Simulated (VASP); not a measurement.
# Zr in VASP: single point with PBE

Aim: the single point of Zr with PBE.

Program: VASP 6.6.1. These are calculated values, not measurements. Logs are shortened: lines on timing, memory, paths and dates and some standing lists are left out, and cuts for length are marked.

## (1) The cell of the first run

The cell holds a sublattice, 3 atoms: a = 4.385 Å, b = 4.385 Å, c = 5.731 Å, α = 112.49°, β = 112.49°, γ = 90.00°.

## (2) Single point, PBE

Contents of INCAR:

```
SYSTEM = Zr
PREC = Accurate
ENCUT = 400
EDIFF = 1E-6
ISMEAR = 0
SIGMA = 0.1
LREAL = .FALSE.
LASPH = .TRUE.
NELM = 120
ALGO = Normal
ISIF = 2
LWAVE = .FALSE.
LCHARG = .FALSE.
GGA = PE
NBANDS = 25
GGA_COMPAT = .FALSE.
```

Contents of KPOINTS:

```
Automatic mesh
0
G
  8 8 8
  0 0 0
```

Contents of POSCAR:

```
Zr
1.0
    4.3845216000      0.0000000000      0.0000000000
    0.0000000000      4.3845216000      0.0000000000
   -2.1922608000     -2.1922608000      4.8196023200
Zr
3
Direct
    0.2500000000      0.7500000000      0.5000000000
    0.7500000000      0.2500000000      0.5000000000
    0.5000000000      0.5000000000      0.0000000000
```

Potentials or basis: VASP PAW PBE potentials, release 64 (Zr_sv).

On the command line:

```console
$ cat potpaw_PBE.64/Zr_sv/POTCAR > POTCAR
$ mpirun -np 1 vasp_std > vasp.out
```

OUTCAR:

```text
SYSTEM = Zr
   PREC = Accurate
   ENCUT = 400
   EDIFF = 1E-6
   ISMEAR = 0
   LREAL = .FALSE.
   LASPH = .TRUE.
   NELM = 120
   ISIF = 2
   GGA = PE

 ion  position               nearest neighbor table
   1  0.250  0.750  0.500-   2 3.10   2 3.10   2 3.10   2 3.10   3 3.26   3 3.26   3 3.26   3 3.26

   2  0.750  0.250  0.500-   1 3.10   1 3.10   1 3.10   1 3.10   3 3.26   3 3.26   3 3.26   3 3.26

   3  0.500  0.500  0.000-   1 3.26   2 3.26   1 3.26   2 3.26   1 3.26   2 3.26   1 3.26   2 3.26

  LATTYP: Found a body centered tetragonal cell.
 ALAT       =     4.3845216000
 C/A-ratio  =     2.1984621173

  Lattice vectors:

 A1 = (   2.1922608000,  -2.1922608000,  -4.8196023200)
 A2 = (  -2.1922608000,   2.1922608000,  -4.8196023200)
 A3 = (   2.1922608000,   2.1922608000,   4.8196023200)

Analysis of symmetry for initial positions (statically):
=====================================================================
 Subroutine PRICEL returns:
 Original cell was already a primitive cell.

 Routine SETGRP: Setting up the symmetry group for a
 body centered tetragonal supercell.

 Subroutine GETGRP returns: Found 16 space group operations
 (whereof 16 operations were pure point group operations)
 out of a pool of 16 trial point group operations.

The static configuration has the point symmetry D_4h.

Analysis of symmetry for dynamics (positions and initial velocities):
=====================================================================
 Subroutine PRICEL returns:
 Original cell was already a primitive cell.

 Routine SETGRP: Setting up the symmetry group for a
 body centered tetragonal supercell.

 Subroutine GETGRP returns: Found 16 space group operations
 (whereof 16 operations were pure point group operations)
 out of a pool of 16 trial point group operations.

The dynamic configuration has the point symmetry D_4h.

 Subroutine INISYM returns: Found 16 space group operations
 (whereof 16 operations are pure point group operations),
 and found     1 'primitive' translations

----------------------------------------------------------------------------------------

                                     Primitive cell

  volume of cell :      92.6522

  direct lattice vectors                    reciprocal lattice vectors
     4.384521600  0.000000000  0.000000000     0.228075054  0.000000000  0.103742999
     0.000000000  4.384521600  0.000000000     0.000000000  0.228075054  0.103742999
    -2.192260800 -2.192260800  4.819602320     0.000000000  0.000000000  0.207485999

  length of vectors
     4.384521600  4.384521600  5.730670236     0.250561051  0.250561051  0.207485999

  position of ions in fractional coordinates (direct lattice)
     0.250000000  0.750000000  0.500000000
     0.750000000  0.250000000  0.500000000
     0.500000000  0.500000000  0.000000000

  ion indices of the primitive-cell ions
   primitive index   ion index
                 1           1
                 2           2
                 3           3

----------------------------------------------------------------------------------------

 KPOINTS: Automatic mesh

Automatic generation of k-mesh.
 Grid dimensions read from file:
 generate k-points for:    8    8    8

 Generating k-lattice:

  Cartesian coordinates                     Fractional coordinates (reciprocal lattice)
     0.028509382  0.000000000  0.012967875     0.125000000  0.000000000  0.000000000
     0.000000000  0.028509382  0.012967875     0.000000000  0.125000000  0.000000000
     0.000000000  0.000000000  0.025935750     0.000000000  0.000000000  0.125000000

  Length of vectors
     0.031320131  0.031320131  0.025935750

  Shift w.r.t. Gamma in fractional coordinates (k-lattice)
     0.000000000  0.000000000  0.000000000

 Subroutine IBZKPT returns following result:
 ===========================================

 Found     59 irreducible k-points:

 Following reciprocal coordinates:
            Coordinates               Weight
  0.000000  0.000000  0.000000      1.000000
  0.125000  0.000000  0.000000      8.000000
  0.250000  0.000000  0.000000      8.000000
  0.375000  0.000000  0.000000      8.000000
  0.500000  0.000000  0.000000      4.000000
  0.125000  0.125000  0.000000      8.000000
[... 16 lines left out ...]
  0.125000  0.000000  0.125000      8.000000
  0.250000  0.000000  0.125000      8.000000
 [... further k-points ...]
   k-points           NKPTS =     59   k-points in BZ     NKDIM =     59   number of bands    NBANDS=     25
   number of dos      NEDOS =    301   number of ions     NIONS =      3
   total plane-waves  NPLWV =  36000
   dimension x,y,z NGX =    30 NGY =   30 NGZ =   40
   dimension x,y,z NGXF=    60 NGYF=   60 NGZF=   80
   ions per type =               3
   NGX,Y,Z   is equivalent  to a cutoff of  11.37, 11.37, 11.60 a.u.
   NGXF,Y,Z  is equivalent  to a cutoff of  22.75, 22.75, 23.21 a.u.
 SYSTEM =  Zr
   PREC   = accura    normal or accurate (medium, high low for compatibility)
   ISTART =      0    job   : 0-new  1-cont  2-samecut
   ICHARG =      2    charge: 1-file 2-atom 10-const
   ISPIN  =      1    spin polarized calculation?
   LNONCOLLINEAR =      F non collinear calculations
   LSORBIT =      F    spin-orbit coupling
   LASPH  =      T    aspherical Exc in radial PAW
   ENCUT  =  400.0 eV  29.40 Ry    5.42 a.u.   7.15  7.15  9.35*2*pi/ulx,y,z
   NELM   =    120;   NELMIN=  2; NELMDL= -5     # of ELM steps
   EDIFF  = 0.1E-05   stopping-criterion for ELM
   LREAL  =      F    real-space projection
   EDIFFG = 0.1E-04   stopping-criterion for IOM
   NSW    =      0    number of steps for IOM
   IBRION =     -1    ionic relax: 0-MD 1-quasi-New 2-CG
   NFREE  =      0    steps in history (QN), initial steepest desc. (CG)
   ISIF   =      2    stress and relaxation
   ISYM   =      2    0-nonsym 1-usesym 2-fastsym
   POTIM  = 0.5000    time-step for ionic-motion
   TEBEG  =    0.0;   TEEND  =   0.0 temperature during run
   PSTRESS=    0.0 pullay stress
   NELECT =      36.0000    total number of electrons
   NUPDOWN=      -1.0000    fix difference up-down
   EMIN   =  10.00;   EMAX   =-10.00  energy-range for DOS
   EFERMI =   0.00;   METHOD = LEGACY
   ISMEAR =     0;   SIGMA  =   0.10  broadening in eV -4-tet -1-fermi 0-gaus
   EFERMI_NEDOS =   21; number of points for ismear=-14 and -15
   IALGO  =     38    algorithm
   IMIX   =      4    mixing-type and parameters
     AMIX     =   0.40;   BMIX     =  1.00
     AMIX_MAG =   1.60;   BMIX_MAG =  1.00
  volume/ion in A,a.u.               =      30.88       208.42
  Fermi-wavevector in a.u.,A,eV,Ry     =   1.194604  2.257473 19.416569  1.427078
  Thomas-Fermi vector in A             =   2.330590
   LORBIT       =      0    0 simple, 1 ext, 2 COOP (PROOUT), +10 PAW based schemes
   GGA     = PE    functional components
   LHFCALC =     F    Hartree Fock is set to
   AEXX    =    0.0000 exact exchange contribution
   IVDW    =     0    specifies the selected vdW correction
   LEPSILON=     F    determine dielectric tensor
   LRPA    =     F    only Hartree local field effects (RPA)
 non-spin polarized calculation
 Gauss-broadening in eV      SIGMA  =   0.10
  energy-cutoff  :      400.00
  volume of cell :       92.65
 maximum number of plane-waves:      1698
 NGX is ok and might be reduce to    30
   NGX = 15   NGY = 15   NGZ = 19

 number of electron      36.0000001 magnetization

 Free energy of the ion-electron system (eV)
  ---------------------------------------------------
  ext. energy  EPLUGINS =         0.00000000
  ---------------------------------------------------
  free energy    TOTEN  =       -23.05632431 eV

  energy without entropy =      -23.03651782  energy(sigma->0) =      -23.04642106

 E-fermi :   5.7846     XC(G=0):  -9.6821

 val. band max:        5.7590160545   @ k =   0.3750   0.2500   0.1250
 cond. band min:       5.7923237676   @ k =   0.3750   0.2500   0.0000
 fundamental gap:      0.0333077132
 Fermi energy:         5.7846385731

 k-point     1 :       0.0000    0.0000    0.0000
  band No.  band energies     occupation
      1     -43.1778      2.00000
      2     -42.9945      2.00000
      3     -42.8771      2.00000
      4     -21.3526      2.00000
      5     -21.2364      2.00000
      6     -21.2364      2.00000
[... 17 lines left out ...]
     24       8.3621      0.00000
     25       8.5466      0.00000

 k-point     2 :       0.1250    0.0000    0.0000
  band No.  band energies     occupation
      1     -43.1757      2.00000
      2     -42.9915      2.00000
      3     -42.8822      2.00000
      4     -21.3469      2.00000
      5     -21.2629      2.00000
      6     -21.2555      2.00000
[... 17 lines left out ...]
     24       8.3725      0.00000
     25       8.5313      0.00000

 k-point     3 :       0.2500    0.0000    0.0000
  band No.  band energies     occupation
      1     -43.1707      2.00000
      2     -42.9818      2.00000
      3     -42.8966      2.00000
      4     -21.3230      2.00000
      5     -21.2892      2.00000
      6     -21.2630      2.00000
[... 17 lines left out ...]
     24       8.4724      0.00000
     25       8.8072      0.00000

 k-point     4 :       0.3750    0.0000    0.0000
  band No.  band energies     occupation
      1     -43.1660      2.00000
      2     -42.9650      2.00000
      3     -42.9180      2.00000
      4     -21.3317      2.00000
      5     -21.2650      2.00000
      6     -21.2474      2.00000
[... 17 lines left out ...]
     24       8.2641      0.00000
     25       8.5472      0.00000

 k-point     5 :       0.5000    0.0000    0.0000
  band No.  band energies     occupation
      1     -43.1641      2.00000
      2     -42.9440      2.00000
      3     -42.9408      2.00000
      4     -21.3416      2.00000
      5     -21.2653      2.00000
      6     -21.2017      2.00000
[... 17 lines left out ...]
     24       7.9870      0.00000
     25       8.2169      0.00000

 k-point     6 :       0.1250    0.1250    0.0000
  band No.  band energies     occupation
      1     -43.1729      2.00000
      2     -42.9895      2.00000
      3     -42.8869      2.00000
      4     -21.3415      2.00000
      5     -21.2892      2.00000
      6     -21.2752      2.00000
[... 17 lines left out ...]
     24       8.5230      0.00000
     25       8.7321      0.00000
[... 393 lines left out ...]
 k-point    21 :       0.5000    0.5000    0.0000
  band No.  band energies     occupation
      1     -43.1604      2.00000
      2     -42.9433      2.00000
      3     -42.9431      2.00000
      4     -21.4486      2.00000
      5     -21.3790      2.00000
      6     -21.3254      2.00000
[... 17 lines left out ...]
     24       8.0851      0.00000
     25       8.1986      0.00000

 k-point    22 :       0.0000    0.0000    0.1250
  band No.  band energies     occupation
      1     -43.1756      2.00000
      2     -42.9968      2.00000
      3     -42.8771      2.00000
      4     -21.3314      2.00000
      5     -21.2903      2.00000
      6     -21.2903      2.00000
[... 17 lines left out ...]
     24       8.3097      0.00000
     25       8.7546      0.00000

 k-point    23 :       0.1250    0.0000    0.1250
  band No.  band energies     occupation
      1     -43.1719      2.00000
      2     -42.9954      2.00000
      3     -42.8822      2.00000
      4     -21.3095      2.00000
      5     -21.3061      2.00000
      6     -21.3034      2.00000
[... 17 lines left out ...]
     24       8.4503      0.00000
     25       9.1535      0.00000

 k-point    24 :       0.2500    0.0000    0.1250
  band No.  band energies     occupation
      1     -43.1670      2.00000
      2     -42.9857      2.00000
      3     -42.8966      2.00000
      4     -21.3233      2.00000
      5     -21.2968      2.00000
      6     -21.2652      2.00000
[... 17 lines left out ...]
     24       8.4660      0.00000
     25       9.2311      0.00000

 [... further k-points ...]

------------------------ aborting loop because EDIFF is reached ----------------------------------------

  FORCE on cell =-STRESS in cart. coord.  units (eV):
  Direction    XX          YY          ZZ          XY          YZ          ZX
  --------------------------------------------------------------------------------------
  -------------------------------------------------------------------------------------
  Total       -4.3595228     -4.3595228     -4.8151969      0.0000000      0.0000000      0.0000000
  in kB      -75.3865568    -75.3865568    -83.2662484      0.0000000      0.0000000      0.0000000
  external PRESSURE =     -78.0131207 kB  Pullay stress =       0.0000000 kB

 VOLUME and BASIS-vectors are now :
 -----------------------------------------------------------------------------
  energy-cutoff  :      400.00
  volume of cell :       92.65
      direct lattice vectors                 reciprocal lattice vectors
     4.384521600  0.000000000  0.000000000     0.228075054  0.000000000  0.103742999
     0.000000000  4.384521600  0.000000000     0.000000000  0.228075054  0.103742999
    -2.192260800 -2.192260800  4.819602320     0.000000000  0.000000000  0.207485999

 POSITION                                       TOTAL-FORCE (eV/Angst)
 -----------------------------------------------------------------------------------
      0.00000      2.19226      2.40980        -0.000000     -0.000000      0.000000
      2.19226      0.00000      2.40980         0.000000      0.000000     -0.000000
      2.19226      2.19226      0.00000         0.000000     -0.000000      0.000000
 -----------------------------------------------------------------------------------
    total drift:                               -0.000000      0.000000      0.000000

  FREE ENERGIE OF THE ION-ELECTRON SYSTEM (eV)
  ---------------------------------------------------
  free  energy   TOTEN  =       -23.0563243097 eV

  energy  without entropy=      -23.0365178185  energy(sigma->0) =      -23.04642106
```

Run time: 86 s. Hardware: 1 thread of AMD EPYC 7R43 (Zen 3), shared host; peak memory 0.18 GiB.

Results:

| Item | Value |
| --- | --- |
| Free energy | -23.0563 eV |
| Pressure | -7.8 GPa |
| Band gap on the k mesh | zero (bands 18 and 19 overlap by 1.30 eV) |

The gap in the log of VASP goes by the Fermi energy; the results here count the filled bands.